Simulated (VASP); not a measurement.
# Si (Fd-3m) in VASP: relaxation of the atoms with PBE

Aim: the relaxation of the atoms of Si with PBE.

Program: VASP 6.6.1. These are calculated values, not measurements. Logs are shortened: lines on timing, memory, paths and dates and some standing lists are left out, and cuts for length are marked.

### 1 The cell of the first run

Symmetry: Fd-3m, No. 227, cubic system. The conventional cell has a = 5.416 Å, b = 5.416 Å, c = 5.416 Å, α = 90.00°, β = 90.00°, γ = 90.00°. Within 3.1 Å of Si (site symmetry -43m) lie 4 Si at 2.35 Å.

### 2 Relaxation of the atoms, PBE (strained cell)

INCAR

```
SYSTEM = Si
PREC = Accurate
ENCUT = 450
EDIFF = 1E-7
ISMEAR = 0
SIGMA = 0.02
LREAL = .FALSE.
LASPH = .TRUE.
NELM = 120
ALGO = Normal
ISIF = 2
LWAVE = .FALSE.
LCHARG = .FALSE.
GGA = PE
IBRION = 2
NSW = 60
EDIFFG = -0.002
GGA_COMPAT = .FALSE.
NELMIN = 4
```

KPOINTS

```
regular mesh
0
G
  8 8 8
  0 0 0
```

POSCAR

```
Si
1.0
    0.0000000000      2.7078104898      2.7078104898
    2.7078104898      0.0000000000      2.7078104898
    2.7078104898      2.7078104898      0.0000000000
Si
2
Direct
    0.0000000000      0.0000000000      0.0000000000
    0.2500000000      0.2500000000      0.2500000000
```

Potentials or basis: VASP PAW PBE potentials, release 64 (Si).

Launch:

```bash
$ cat potpaw_PBE.64/Si/POTCAR > POTCAR
$ mpirun -np 1 vasp_std > vasp.out
```

OUTCAR:

```text
SYSTEM = Si
   PREC = Accurate
   ENCUT = 450
   EDIFF = 1E-7
   ISMEAR = 0
   LREAL = .FALSE.
   LASPH = .TRUE.
   NELM = 120
   ISIF = 2
   GGA = PE
   IBRION = 2
   NSW = 60
   EDIFFG = -0.002
   NELMIN = 4

 ion  position               nearest neighbor table
   1  0.000  0.000  0.000-   2 2.35   2 2.35   2 2.35   2 2.35
   2  0.250  0.250  0.250-   1 2.35   1 2.35   1 2.35   1 2.35

  LATTYP: Found a face centered cubic cell.
 ALAT       =     5.4156209796

  Lattice vectors:

 A1 = (   0.0000000000,   2.7078104898,   2.7078104898)
 A2 = (   2.7078104898,   0.0000000000,   2.7078104898)
 A3 = (   2.7078104898,   2.7078104898,   0.0000000000)

Analysis of symmetry for initial positions (statically):
=====================================================================
 Subroutine PRICEL returns:
 Original cell was already a primitive cell.

 Routine SETGRP: Setting up the symmetry group for a
 face centered cubic supercell.

 Subroutine GETGRP returns: Found 48 space group operations
 (whereof 24 operations were pure point group operations)
 out of a pool of 48 trial point group operations.

The static configuration has the point symmetry T_d .
 The point group associated with its full space group is O_h .

Analysis of symmetry for dynamics (positions and initial velocities):
=====================================================================
 Subroutine PRICEL returns:
 Original cell was already a primitive cell.

 Routine SETGRP: Setting up the symmetry group for a
 face centered cubic supercell.

 Subroutine GETGRP returns: Found 48 space group operations
 (whereof 24 operations were pure point group operations)
 out of a pool of 48 trial point group operations.

The dynamic configuration has the point symmetry T_d .
 The point group associated with its full space group is O_h .

 Subroutine INISYM returns: Found 48 space group operations
 (whereof 24 operations are pure point group operations),
 and found     1 'primitive' translations

----------------------------------------------------------------------------------------

                                     Primitive cell

  volume of cell :      39.7086

  direct lattice vectors                    reciprocal lattice vectors
     0.000000000  2.707810490  2.707810490    -0.184651031  0.184651031  0.184651031
     2.707810490  0.000000000  2.707810490     0.184651031 -0.184651031  0.184651031
     2.707810490  2.707810490  0.000000000     0.184651031  0.184651031 -0.184651031

  length of vectors
     3.829422319  3.829422319  3.829422319     0.319824968  0.319824968  0.319824968

  position of ions in fractional coordinates (direct lattice)
     0.000000000  0.000000000  0.000000000
     0.250000000  0.250000000  0.250000000

  ion indices of the primitive-cell ions
   primitive index   ion index
                 1           1
                 2           2

----------------------------------------------------------------------------------------

 KPOINTS: regular mesh

Automatic generation of k-mesh.
 Grid dimensions read from file:
 generate k-points for:    8    8    8

 Generating k-lattice:

  Cartesian coordinates                     Fractional coordinates (reciprocal lattice)
    -0.023081379  0.023081379  0.023081379     0.125000000  0.000000000  0.000000000
     0.023081379 -0.023081379  0.023081379     0.000000000  0.125000000  0.000000000
     0.023081379  0.023081379 -0.023081379     0.000000000  0.000000000  0.125000000

  Length of vectors
     0.039978121  0.039978121  0.039978121

  Shift w.r.t. Gamma in fractional coordinates (k-lattice)
     0.000000000  0.000000000  0.000000000

 Subroutine IBZKPT returns following result:
 ===========================================

 Found     29 irreducible k-points:

 Following reciprocal coordinates:
            Coordinates               Weight
  0.000000  0.000000  0.000000      1.000000
  0.125000  0.000000  0.000000      8.000000
  0.250000  0.000000  0.000000      8.000000
  0.375000  0.000000  0.000000      8.000000
  0.500000  0.000000  0.000000      4.000000
  0.125000  0.125000  0.000000      6.000000
[... 16 lines left out ...]
  0.500000  0.250000  0.125000     48.000000
 -0.375000  0.250000  0.125000     24.000000
 [... further k-points ...]
   k-points           NKPTS =     29   k-points in BZ     NKDIM =     29   number of bands    NBANDS=      8
   number of dos      NEDOS =    301   number of ions     NIONS =      2
   total plane-waves  NPLWV =  21952
   dimension x,y,z NGX =    28 NGY =   28 NGZ =   28
   dimension x,y,z NGXF=    56 NGYF=   56 NGZF=   56
   ions per type =               2
   NGX,Y,Z   is equivalent  to a cutoff of  12.16, 12.16, 12.16 a.u.
   NGXF,Y,Z  is equivalent  to a cutoff of  24.31, 24.31, 24.31 a.u.
 SYSTEM =  Si
   PREC   = accura    normal or accurate (medium, high low for compatibility)
   ISTART =      0    job   : 0-new  1-cont  2-samecut
   ICHARG =      2    charge: 1-file 2-atom 10-const
   ISPIN  =      1    spin polarized calculation?
   LNONCOLLINEAR =      F non collinear calculations
   LSORBIT =      F    spin-orbit coupling
   LASPH  =      T    aspherical Exc in radial PAW
   ENCUT  =  450.0 eV  33.07 Ry    5.75 a.u.   6.62  6.62  6.62*2*pi/ulx,y,z
   NELM   =    120;   NELMIN=  4; NELMDL= -5     # of ELM steps
   EDIFF  = 0.1E-06   stopping-criterion for ELM
   LREAL  =      F    real-space projection
   EDIFFG = -.2E-02   stopping-criterion for IOM
   NSW    =     60    number of steps for IOM
   IBRION =      2    ionic relax: 0-MD 1-quasi-New 2-CG
   NFREE  =      1    steps in history (QN), initial steepest desc. (CG)
   ISIF   =      2    stress and relaxation
   ISYM   =      2    0-nonsym 1-usesym 2-fastsym
   POTIM  = 0.5000    time-step for ionic-motion
   TEBEG  =    0.0;   TEEND  =   0.0 temperature during run
   PSTRESS=    0.0 pullay stress
   NELECT =       8.0000    total number of electrons
   NUPDOWN=      -1.0000    fix difference up-down
   EMIN   =  10.00;   EMAX   =-10.00  energy-range for DOS
   EFERMI =   0.00;   METHOD = LEGACY
   ISMEAR =     0;   SIGMA  =   0.02  broadening in eV -4-tet -1-fermi 0-gaus
   EFERMI_NEDOS =   21; number of points for ismear=-14 and -15
   IALGO  =     38    algorithm
   IMIX   =      4    mixing-type and parameters
     AMIX     =   0.40;   BMIX     =  1.00
     AMIX_MAG =   1.60;   BMIX_MAG =  1.00
  volume/ion in A,a.u.               =      19.85       133.98
  Fermi-wavevector in a.u.,A,eV,Ry     =   0.959717  1.813602 12.531740  0.921057
  Thomas-Fermi vector in A             =   2.088938
   LORBIT       =      0    0 simple, 1 ext, 2 COOP (PROOUT), +10 PAW based schemes
   GGA     = PE    functional components
   LHFCALC =     F    Hartree Fock is set to
   AEXX    =    0.0000 exact exchange contribution
   IVDW    =     0    specifies the selected vdW correction
   LEPSILON=     F    determine dielectric tensor
   LRPA    =     F    only Hartree local field effects (RPA)
 conjugate gradient relaxation of ions
 non-spin polarized calculation
 Gauss-broadening in eV      SIGMA  =   0.02
  energy-cutoff  :      450.00
  volume of cell :       39.71
 maximum number of plane-waves:       881
 NGX is ok and might be reduce to    28

 number of electron       8.0000001 magnetization

 Free energy of the ion-electron system (eV)
  ---------------------------------------------------
  ext. energy  EPLUGINS =         0.00000000
  ---------------------------------------------------
  free energy    TOTEN  =       -10.83610382 eV

  energy without entropy =      -10.83610382  energy(sigma->0) =      -10.83610382

 E-fermi :   5.9957     XC(G=0):  -9.4409

 val. band max:        5.9121335222   @ k =   0.0000   0.0000   0.0000
 cond. band min:       6.5142479337   @ k =   0.3750   0.3750   0.0000
 fundamental gap:      0.6021144115
 Fermi energy:         5.9956789035

 k-point     1 :       0.0000    0.0000    0.0000
  band No.  band energies     occupation
      1      -6.1031      2.00000
      2       5.9121      2.00000
      3       5.9121      2.00000
      4       5.9121      2.00000
      5       8.4805      0.00000
      6       8.4805      0.00000
      7       8.4805      0.00000
      8       9.3827      0.00000

 k-point     2 :       0.1250    0.0000    0.0000
  band No.  band energies     occupation
      1      -5.8975      2.00000
      2       4.3124      2.00000
      3       5.6212      2.00000
      4       5.6212      2.00000
      5       8.4404      0.00000
      6       8.9081      0.00000
      7       8.9081      0.00000
      8      10.7054      0.00000

 k-point     3 :       0.2500    0.0000    0.0000
  band No.  band energies     occupation
      1      -5.2974      2.00000
      2       1.9724      2.00000
      3       5.1482      2.00000
      4       5.1482      2.00000
      5       7.9726      0.00000
      6       9.4255      0.00000
      7       9.4255      0.00000
      8      12.9054      0.00000

 k-point     4 :       0.3750    0.0000    0.0000
  band No.  band energies     occupation
      1      -4.3960      2.00000
      2      -0.0612      2.00000
      3       4.8200      2.00000
      4       4.8201      2.00000
      5       7.6098      0.00000
      6       9.3625      0.00000
      7       9.3625      0.00000
      8      13.8144      0.00000

 k-point     5 :       0.5000    0.0000    0.0000
  band No.  band energies     occupation
      1      -3.7506      2.00000
      2      -1.0933      2.00000
      3       4.7079      2.00000
      4       4.7079      2.00000
      5       7.4819      0.00000
      6       9.2481      0.00000
      7       9.2481      0.00000
      8      13.6521      0.00000

 k-point     6 :       0.1250    0.1250    0.0000
  band No.  band energies     occupation
      1      -5.8283      2.00000
      2       4.5880      2.00000
      3       5.0987      2.00000
      4       5.0987      2.00000
      5       7.9246      0.00000
      6       9.6300      0.00000
      7       9.6300      0.00000
      8      10.3881      0.00000

 k-point     7 :       0.2500    0.1250    0.0000
  band No.  band energies     occupation
      1      -5.3561      2.00000
      2       2.6840      2.00000
      3       4.5840      2.00000
      4       4.6653      2.00000
      5       8.0629      0.00000
      6       9.6575      0.00000
      7      10.3973      0.00000
      8      10.6663      0.00000
[... 133 lines left out ...]
 k-point    20 :      -0.3750    0.3750    0.0000
  band No.  band energies     occupation
      1      -2.3415      2.00000
      2      -1.3351      2.00000
      3       1.5741      2.00000
      4       3.4710      2.00000
      5       7.1045      0.00000
      6      10.0467      0.00000
      7      13.4194      0.00000
      8      13.9641      0.00000

 k-point    21 :       0.5000    0.5000    0.0000
  band No.  band energies     occupation
      1      -1.9282      2.00000
      2      -1.9282      2.00000
      3       3.0409      2.00000
      4       3.0409      2.00000
      5       6.6057      0.00000
      6       6.6057      0.00000
      7      16.0999      0.00000
      8      16.0999      0.00000

 k-point    22 :       0.3750    0.2500    0.1250
  band No.  band energies     occupation
      1      -4.7638      2.00000
      2       1.6183      2.00000
      3       3.1783      2.00000
      4       4.4762      2.00000
      5       8.3628      0.00000
      6       9.8465      0.00000
      7      10.1023      0.00000
      8      11.4389      0.00000

 k-point    23 :       0.5000    0.2500    0.1250
  band No.  band energies     occupation
      1      -3.8679      2.00000
      2       0.0536      2.00000
      3       2.5693      2.00000
      4       3.9693      2.00000
      5       8.7951      0.00000
      6       9.4769      0.00000
      7      10.9488      0.00000
      8      11.8720      0.00000

 k-point    24 :      -0.3750    0.2500    0.1250
  band No.  band energies     occupation
      1      -3.2082      2.00000
      2      -0.9016      2.00000
      3       2.4416      2.00000
      4       3.7371      2.00000
      5       8.9986      0.00000
      6       9.0380      0.00000
      7      11.8493      0.00000
      8      13.0505      0.00000

 [... further k-points ...]

------------------------ aborting loop because EDIFF is reached ----------------------------------------

  FORCE on cell =-STRESS in cart. coord.  units (eV):
  Direction    XX          YY          ZZ          XY          YZ          ZX
  --------------------------------------------------------------------------------------
  -------------------------------------------------------------------------------------
  Total        0.6876669      0.6876669      0.6876669      0.0000000      0.0000000      0.0000000
  in kB       27.7462263     27.7462263     27.7462263      0.0000000      0.0000000      0.0000000
  external PRESSURE =      27.7462263 kB  Pullay stress =       0.0000000 kB

 VOLUME and BASIS-vectors are now :
 -----------------------------------------------------------------------------
  energy-cutoff  :      450.00
  volume of cell :       39.71
      direct lattice vectors                 reciprocal lattice vectors
     0.000000000  2.707810490  2.707810490    -0.184651031  0.184651031  0.184651031
     2.707810490  0.000000000  2.707810490     0.184651031 -0.184651031  0.184651031
     2.707810490  2.707810490  0.000000000     0.184651031  0.184651031 -0.184651031

 POSITION                                       TOTAL-FORCE (eV/Angst)
 -----------------------------------------------------------------------------------
      0.00000      0.00000      0.00000        -0.000000     -0.000000     -0.000000
      1.35391      1.35391      1.35391         0.000000      0.000000      0.000000
 -----------------------------------------------------------------------------------
    total drift:                                0.000000      0.000000     -0.000000

  FREE ENERGIE OF THE ION-ELECTRON SYSTEM (eV)
  ---------------------------------------------------
  free  energy   TOTEN  =       -10.8361038179 eV

  energy  without entropy=      -10.8361038179  energy(sigma->0) =      -10.83610382

 reached required accuracy - stopping structural energy minimisation
```

Run time: 12 s. Hardware: 1 thread of Intel Xeon (Emerald Rapids), shared host; peak memory 0.14 GiB.

Results:

```yaml
Free_energy: -10.8361 eV
Pressure_after_relaxing: 2.8 GPa
Band_gap_on_the_k_mesh: 0.60 eV (least direct gap 2.57 eV)
```

Final structure:
```xyz
2
Lattice="0.0000 2.7078 2.7078 2.7078 0.0000 2.7078 2.7078 2.7078 0.0000" Properties=species:S:1:pos:R:3 pbc="T T T"
Si    0.0000    0.0000    0.0000
Si    1.3539    1.3539    1.3539
```

Caveat: the cell differs from its parent crystal (strained cell); the relaxation stopped at its first step, so nothing moved. A k mesh can miss the band edges.
